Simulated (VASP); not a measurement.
# TaWC2 (R3m) in VASP: single point with PBEsol

Aim: the single point of TaWC2 with PBEsol.

All numbers are computed with VASP 6.6.1; they aren't measurements. Logs are shortened: lines on timing, memory, paths and dates and some standing lists are left out, and cuts for length are marked.

## 1. The cell of the first run

The structure is trigonal, space group R3m (No. 160). The conventional cell has a = 3.182 Å, b = 3.182 Å, c = 15.260 Å, α = 90.00°, β = 90.00°, γ = 120.00°. Ta (site symmetry 3m) has 6 C at 2.35 to 2.55 Å within 3.1 Å. Within 2.6 Å of W (site symmetry 3m) lie 6 C at 2.00 to 2.12 Å. Within 2.8 Å of C (site symmetry 3m) lie 3 W at 2.12 Å and 3 Ta at 2.35 Å and 3 C at 2.60 Å. C (site symmetry 3m) has 3 W at 2.00 Å and 3 Ta at 2.55 Å and 3 C at 2.60 Å within 2.6 Å.

## 2. Single point, PBEsol (strained and its atoms moved)

The input, INCAR:

```
ALGO = Normal
EDIFF = 1E-6
ENCUT = 520
GGA = PS
ISIF = 2
ISMEAR = 0
LASPH = T
LCHARG = T
LELF = T
LREAL = F
LVHAR = T
LWAVE = F
NBANDS = 24
NELM = 100
PREC = Accurate
SIGMA = 0.1
```

The input, KPOINTS:

```
k-points
0
Gamma
  15 15 15
```

The input, POSCAR:

```
TaWC2
1.0
    1.5908588748      0.9184827996      5.0867739587
   -1.5908588748      0.9184827996      5.0867739587
    0.0000000000     -1.8369655993      5.0867739587
Ta W C
1 1 2
Direct
    0.4947892653      0.4947892653      0.4947892653
   -0.0041589312     -0.0041589312     -0.0041589312
    0.7316278243      0.7316278243      0.7316278243
    0.2777418416      0.2777418416      0.2777418416
```

Potentials or basis: VASP PAW PBE potentials, release 64 (Ta_pv, W_sv, C).

Command:

```sh
> cat potpaw_PBE.64/Ta_pv/POTCAR potpaw_PBE.64/W_sv/POTCAR potpaw_PBE.64/C/POTCAR > POTCAR
> mpirun -np 1 vasp_std > vasp.out
```

OUTCAR:

```text
EDIFF = 1E-6
   ENCUT = 520
   GGA = PS
   ISIF = 2
   ISMEAR = 0
   LASPH = T
   LREAL = F
   NELM = 100
   PREC = Accurate

 ion  position               nearest neighbor table
   1  0.495  0.495  0.495-   3 2.35   3 2.35   3 2.35   4 2.55   4 2.55   4 2.55   2 3.12   2 3.12
                             2 3.12   2 3.15   2 3.15   2 3.15
   2  0.996  0.996  0.996-   4 2.00   4 2.00   4 2.00   3 2.12   3 2.12   3 2.12   1 3.12   1 3.12
                             1 3.12   1 3.15   1 3.15   1 3.15
   3  0.732  0.732  0.732-   2 2.12   2 2.12   2 2.12   1 2.35   1 2.35   1 2.35
   4  0.278  0.278  0.278-   2 2.00   2 2.00   2 2.00   1 2.55   1 2.55   1 2.55

  LATTYP: Found a trigonal (rhomboedric) cell.
 ALAT       =     5.4083002801
 COS(alpha) =     0.8269499565

  Lattice vectors:

 A1 = (   1.5908588748,   0.9184827996,   5.0867739587)
 A2 = (  -1.5908588748,   0.9184827996,   5.0867739587)
 A3 = (   0.0000000000,  -1.8369655993,   5.0867739587)

Analysis of symmetry for initial positions (statically):
=====================================================================
 Subroutine PRICEL returns:
 Original cell was already a primitive cell.

 Routine SETGRP: Setting up the symmetry group for a
 trigonal (rhombohedral) supercell.

 Subroutine GETGRP returns: Found  6 space group operations
 (whereof  6 operations were pure point group operations)
 out of a pool of 12 trial point group operations.

The static configuration has the point symmetry C_3v.

Analysis of symmetry for dynamics (positions and initial velocities):
=====================================================================
 Subroutine PRICEL returns:
 Original cell was already a primitive cell.

 Routine SETGRP: Setting up the symmetry group for a
 trigonal (rhombohedral) supercell.

 Subroutine GETGRP returns: Found  6 space group operations
 (whereof  6 operations were pure point group operations)
 out of a pool of 12 trial point group operations.

The dynamic configuration has the point symmetry C_3v.

 Subroutine INISYM returns: Found  6 space group operations
 (whereof  6 operations are pure point group operations),
 and found     1 'primitive' translations

----------------------------------------------------------------------------------------

                                     Primitive cell

  volume of cell :      44.5960

  direct lattice vectors                    reciprocal lattice vectors
     1.590858875  0.918482800  5.086773959     0.314295635  0.181458669  0.065529417
    -1.590858875  0.918482800  5.086773959    -0.314295635  0.181458669  0.065529417
     0.000000000 -1.836965599  5.086773959     0.000000000 -0.362917339  0.065529417

  length of vectors
     5.408300280  5.408300280  5.408300280     0.368785980  0.368785980  0.368785980

  position of ions in fractional coordinates (direct lattice)
     0.494789265  0.494789265  0.494789265
     0.995841069  0.995841069  0.995841069
     0.731627824  0.731627824  0.731627824
     0.277741842  0.277741842  0.277741842

  ion indices of the primitive-cell ions
   primitive index   ion index
                 1           1
                 2           2
                 3           3
                 4           4

----------------------------------------------------------------------------------------

 KPOINTS: k-points

Automatic generation of k-mesh.
 Grid dimensions read from file:
 generate k-points for:   15   15   15

 Generating k-lattice:

  Cartesian coordinates                     Fractional coordinates (reciprocal lattice)
     0.020953042  0.012097245  0.004368628     0.066666667 -0.000000000  0.000000000
    -0.020953042  0.012097245  0.004368628    -0.000000000  0.066666667  0.000000000
     0.000000000 -0.024194489  0.004368628     0.000000000  0.000000000  0.066666667

  Length of vectors
     0.024585732  0.024585732  0.024585732

  Shift w.r.t. Gamma in fractional coordinates (k-lattice)
     0.000000000  0.000000000  0.000000000

 Subroutine IBZKPT returns following result:
 ===========================================

 Found    344 irreducible k-points:

 Following reciprocal coordinates:
            Coordinates               Weight
  0.000000  0.000000  0.000000      1.000000
  0.066667  0.000000  0.000000      6.000000
  0.133333  0.000000 -0.000000      6.000000
  0.200000  0.000000  0.000000      6.000000
  0.266667  0.000000 -0.000000      6.000000
  0.333333  0.000000  0.000000      6.000000
[... 16 lines left out ...]
  0.133333  0.133333 -0.000000      6.000000
  0.200000  0.133333 -0.000000     12.000000
 [... further k-points ...]
   k-points           NKPTS =    344   k-points in BZ     NKDIM =    344   number of bands    NBANDS=     24
   number of dos      NEDOS =    301   number of ions     NIONS =      4
   total plane-waves  NPLWV =  64000
   dimension x,y,z NGX =    40 NGY =   40 NGZ =   40
   dimension x,y,z NGXF=    80 NGYF=   80 NGZF=   80
   ions per type =               1   1   2
   NGX,Y,Z   is equivalent  to a cutoff of  12.30, 12.30, 12.30 a.u.
   NGXF,Y,Z  is equivalent  to a cutoff of  24.59, 24.59, 24.59 a.u.
 SYSTEM =  unknown system
   PREC   = accura    normal or accurate (medium, high low for compatibility)
   ISTART =      0    job   : 0-new  1-cont  2-samecut
   ICHARG =      2    charge: 1-file 2-atom 10-const
   ISPIN  =      1    spin polarized calculation?
   LNONCOLLINEAR =      F non collinear calculations
   LSORBIT =      F    spin-orbit coupling
   LASPH  =      T    aspherical Exc in radial PAW
   ENCUT  =  520.0 eV  38.22 Ry    6.18 a.u.  10.06 10.06 10.06*2*pi/ulx,y,z
   NELM   =    100;   NELMIN=  2; NELMDL= -5     # of ELM steps
   EDIFF  = 0.1E-05   stopping-criterion for ELM
   LREAL  =      F    real-space projection
   EDIFFG = 0.1E-04   stopping-criterion for IOM
   NSW    =      0    number of steps for IOM
   IBRION =     -1    ionic relax: 0-MD 1-quasi-New 2-CG
   NFREE  =      0    steps in history (QN), initial steepest desc. (CG)
   ISIF   =      2    stress and relaxation
   ISYM   =      2    0-nonsym 1-usesym 2-fastsym
   POTIM  = 0.5000    time-step for ionic-motion
   TEBEG  =    0.0;   TEEND  =   0.0 temperature during run
   PSTRESS=    0.0 pullay stress
   NELECT =      33.0000    total number of electrons
   NUPDOWN=      -1.0000    fix difference up-down
   EMIN   =  10.00;   EMAX   =-10.00  energy-range for DOS
   EFERMI =   0.00;   METHOD = LEGACY
   ISMEAR =     0;   SIGMA  =   0.10  broadening in eV -4-tet -1-fermi 0-gaus
   EFERMI_NEDOS =   21; number of points for ismear=-14 and -15
   IALGO  =     38    algorithm
   IMIX   =      4    mixing-type and parameters
     AMIX     =   0.40;   BMIX     =  1.00
     AMIX_MAG =   1.60;   BMIX_MAG =  1.00
  volume/ion in A,a.u.               =      11.15        75.24
  Fermi-wavevector in a.u.,A,eV,Ry     =   1.480746  2.798205 29.832269  2.192610
  Thomas-Fermi vector in A             =   2.594742
   LORBIT       =      0    0 simple, 1 ext, 2 COOP (PROOUT), +10 PAW based schemes
   GGA     = PS    functional components
   LHFCALC =     F    Hartree Fock is set to
   AEXX    =    0.0000 exact exchange contribution
   IVDW    =     0    specifies the selected vdW correction
   LEPSILON=     F    determine dielectric tensor
   LRPA    =     F    only Hartree local field effects (RPA)
 non-spin polarized calculation
 Gauss-broadening in eV      SIGMA  =   0.10
  energy-cutoff  :      520.00
  volume of cell :       44.60
 maximum number of plane-waves:      1214
   NGX = 21   NGY = 21   NGZ = 21

 number of electron      33.0000000 magnetization

 Free energy of the ion-electron system (eV)
  ---------------------------------------------------
  ext. energy  EPLUGINS =         0.00000000
  ---------------------------------------------------
  free energy    TOTEN  =       -44.32141097 eV

  energy without entropy =      -44.31244538  energy(sigma->0) =      -44.31692817

 E-fermi :   9.8310     XC(G=0): -13.3662

 val. band max:        9.8223295943   @ k =  -0.1333  -0.1333   0.0667
 cond. band min:       9.8326573434   @ k =  -0.2667   0.4000   0.2667
 fundamental gap:      0.0103277491
 Fermi energy:         9.8309725315

 k-point     1 :       0.0000    0.0000    0.0000
  band No.  band energies     occupation
      1     -65.3971      2.00000
      2     -29.6783      2.00000
      3     -29.6783      2.00000
      4     -29.6480      2.00000
      5     -25.7464      2.00000
      6     -25.4004      2.00000
[... 16 lines left out ...]
     23      12.9704      0.00000
     24      15.0025      0.00000

 k-point     2 :       0.0667    0.0000    0.0000
  band No.  band energies     occupation
      1     -65.3962      2.00000
      2     -29.6970      2.00000
      3     -29.6826      2.00000
      4     -29.6447      2.00000
      5     -25.7445      2.00000
      6     -25.4200      2.00000
[... 16 lines left out ...]
     23      12.9954      0.00000
     24      15.1087      0.00000

 k-point     3 :       0.1333    0.0000   -0.0000
  band No.  band energies     occupation
      1     -65.3938      2.00000
      2     -29.7495      2.00000
      3     -29.6950      2.00000
      4     -29.6352      2.00000
      5     -25.7391      2.00000
      6     -25.4750      2.00000
[... 16 lines left out ...]
     23      13.2374      0.00000
     24      15.3180      0.00000

 k-point     4 :       0.2000    0.0000    0.0000
  band No.  band energies     occupation
      1     -65.3902      2.00000
      2     -29.8261      2.00000
      3     -29.7131      2.00000
      4     -29.6212      2.00000
      5     -25.7311      2.00000
      6     -25.5551      2.00000
[... 16 lines left out ...]
     23      13.9573      0.00000
     24      15.0886      0.00000

 k-point     5 :       0.2667    0.0000   -0.0000
  band No.  band energies     occupation
      1     -65.3862      2.00000
      2     -29.9127      2.00000
      3     -29.7339      2.00000
      4     -29.6051      2.00000
      5     -25.7220      2.00000
      6     -25.6454      2.00000
[... 451 lines left out ...]
 k-point    22 :      -0.0667    0.0667    0.0000
  band No.  band energies     occupation
      1     -65.3945      2.00000
      2     -29.7320      2.00000
      3     -29.6917      2.00000
      4     -29.6385      2.00000
      5     -25.7404      2.00000
      6     -25.4567      2.00000
[... 16 lines left out ...]
     23      13.1146      0.00000
     24      15.2631      0.00000

 k-point    23 :       0.1333    0.1333   -0.0000
  band No.  band energies     occupation
      1     -65.3937      2.00000
      2     -29.7496      2.00000
      3     -29.6951      2.00000
      4     -29.6346      2.00000
      5     -25.7402      2.00000
      6     -25.4749      2.00000
[... 16 lines left out ...]
     23      13.1426      0.00000
     24      15.4276      0.00000

 k-point    24 :       0.2000    0.1333   -0.0000
  band No.  band energies     occupation
      1     -65.3916      2.00000
      2     -29.7951      2.00000
      3     -29.7087      2.00000
      4     -29.6259      2.00000
      5     -25.7353      2.00000
      6     -25.5221      2.00000
[... 16 lines left out ...]
     23      13.6163      0.00000
     24      15.4220      0.00000

 [... further k-points ...]
[... 5 lines left out ...]
  --------------------------------------------------------------------------------------
  -------------------------------------------------------------------------------------
  Total        0.8241764      0.8241764      0.1793095      0.0000000     -0.0000000      0.0000000
  in kB       29.6097260     29.6097260      6.4419510      0.0000000     -0.0000000      0.0000000
  external PRESSURE =      21.8871344 kB  Pullay stress =       0.0000000 kB

 VOLUME and BASIS-vectors are now :
 -----------------------------------------------------------------------------
  energy-cutoff  :      520.00
  volume of cell :       44.60
      direct lattice vectors                 reciprocal lattice vectors
     1.590858875  0.918482800  5.086773959     0.314295635  0.181458669  0.065529417
    -1.590858875  0.918482800  5.086773959    -0.314295635  0.181458669  0.065529417
     0.000000000 -1.836965599  5.086773959     0.000000000 -0.362917339  0.065529417

 POSITION                                       TOTAL-FORCE (eV/Angst)
 -----------------------------------------------------------------------------------
      0.00000     -0.00000      7.55064         0.000000     -0.000000      0.561149
      0.00000     -0.00000     15.19686         0.000000     -0.000000      0.762686
      0.00000     -0.00000     11.16488         0.000000     -0.000000      5.299809
      0.00000     -0.00000      4.23843         0.000000      0.000000     -6.623645
 -----------------------------------------------------------------------------------
    total drift:                                0.000000      0.000000     -0.000342

  FREE ENERGIE OF THE ION-ELECTRON SYSTEM (eV)
  ---------------------------------------------------
  free  energy   TOTEN  =       -44.3214109667 eV

  energy  without entropy=      -44.3124453788  energy(sigma->0) =      -44.31692817
```

It took 11 min on 1 thread of Intel Xeon Platinum 8259CL at 2.50GHz (Skylake/Cascade Lake), shared host; peak memory 0.53 GiB.

What came out:

```yaml
Free_energy: -44.3214 eV
Pressure: 2.2 GPa
Largest_force: 6.624 eV/Å
```

Forces on the atoms (eV/Å):
```
Ta   0.000  0.000  0.561
W    0.000  0.000  0.763
C    0.000  0.000  5.300
C    0.000  0.000 -6.624
```

Stress tensor (GPa, compression positive):
```
2.96 0.00 0.00
0.00 2.96 0.00
0.00 0.00 0.64
```

Caveat: the cell differs from its parent crystal (strained and its atoms moved); the PAW data sets were made with another functional, which shifts forces and pressure a little; spin-orbit coupling is left out, which moves the levels of the heavy elements.
